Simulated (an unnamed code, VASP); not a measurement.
**BaTe in VASP and in the unnamed code**

INCAR

```
SYSTEM = BaTe
PREC     = Accurate       ! precision mode
ENCUT    = 520            ! plane-wave cutoff, eV
EDIFF    = 1E-7           ! SCF threshold, eV
ISMEAR   = 0              ! smearing method
SIGMA    = 0.01           ! smearing width, eV
LREAL    = .False.        ! projectors in reciprocal space
LASPH    = .True.         ! aspherical terms in the spheres
NELM     = 100            ! most SCF steps
ALGO     = Normal         ! electronic algorithm
ISIF     = 2              ! what is computed and relaxed
LWAVE    = .False.        ! write WAVECAR
LCHARG   = .True.         ! write CHGCAR
GGA      = PE             ! functional
LELF     = .True.         ! ELF
LVHAR    = .True.       
NBANDS   = 24             ! bands
```

File KPOINTS:

```
regular mesh
0
Gamma
  6 6 4
  0 0 0
```

The input POSCAR:

```
BaTe
1.0
    5.9738370756      0.0000000000      0.0000000000
   -2.9869185378      5.1734946656      0.0000000000
    0.0000000000      0.0000000000      7.0021674480
Ba Te
2 2
Direct
    0.3333333333      0.6666666667      0.2500000000
    0.6666666667      0.3333333333      0.7500000000
    0.6666666667      0.3333333333      0.2500000000
    0.3333333333      0.6666666667      0.7500000000
```

Input for the unnamed code:

```yaml
crystal:
  lattice:
    - [5.9738370756, 0.0, 0.0]
    - [-2.9869185378, 5.1734946656, 0.0]
    - [0.0, 0.0, 7.002167448]
  atoms:
    - { symbol: Ba, position: [0.3333333333, 0.6666666667, 0.25] }
    - { symbol: Ba, position: [0.6666666667, 0.3333333333, 0.75] }
    - { symbol: Te, position: [0.6666666667, 0.3333333333, 0.25] }
    - { symbol: Te, position: [0.3333333333, 0.6666666667, 0.75] }
kpoints:
  mp_grid: { grid: [6, 6, 4] }
hamiltonian:
  xc: pbe
scf:
  occupations: { method: fixed }
  n_extra_bands: 5
output:
  forces: true
  stress: true
  eigenvalues: true
```

Alike in both runs: task single point; functional PBE; k mesh 6 × 6 × 4; no spin polarisation.

|  | VASP | unnamed code |
| --- | --- | --- |
| version | VASP 6.6.1 | unnamed code |
| potentials or method | VASP PAW PBE potentials, release 64 (Ba_sv, Te) | plane waves, PAW |
| plane-wave cutoff (eV) | 520 | 420 |
| occupations | gaussian, width 0.01 eV | fixed |
| valence electrons in the cell | 32 | 52 |

The unnamed code gave:

* gap on the k mesh at the Fermi level (eV): 1.96
* pressure (GPa): 0.0
* traceless stress, the component that is largest in VASP (GPa): 0.00

Question: Which values does VASP return?

Answer: gap on the k mesh at the Fermi level (eV): 1.89; pressure (GPa): 0.2; traceless stress, the component that is largest in VASP (GPa): 0.05.

VASP's potentials hold 32 valence electrons a cell and the unnamed code's 52, so a difference there can come from the potentials and not from the codes.

Spin-orbit coupling is off throughout.

Time and hardware:

- unnamed code: 4.3 s of wall time on 2 threads of an Arm Neoverse V1, started by `dft run input.yaml --threads 2 --pin off --max-ram 2764MiB --backend cpu --events-out ev --progress --plain --runs-dir out`.

Each time is that of a single run on a shared host, so it is rough. A time includes anything else that the run computed. The unnamed code was a development build. These times show the scale of the cost.
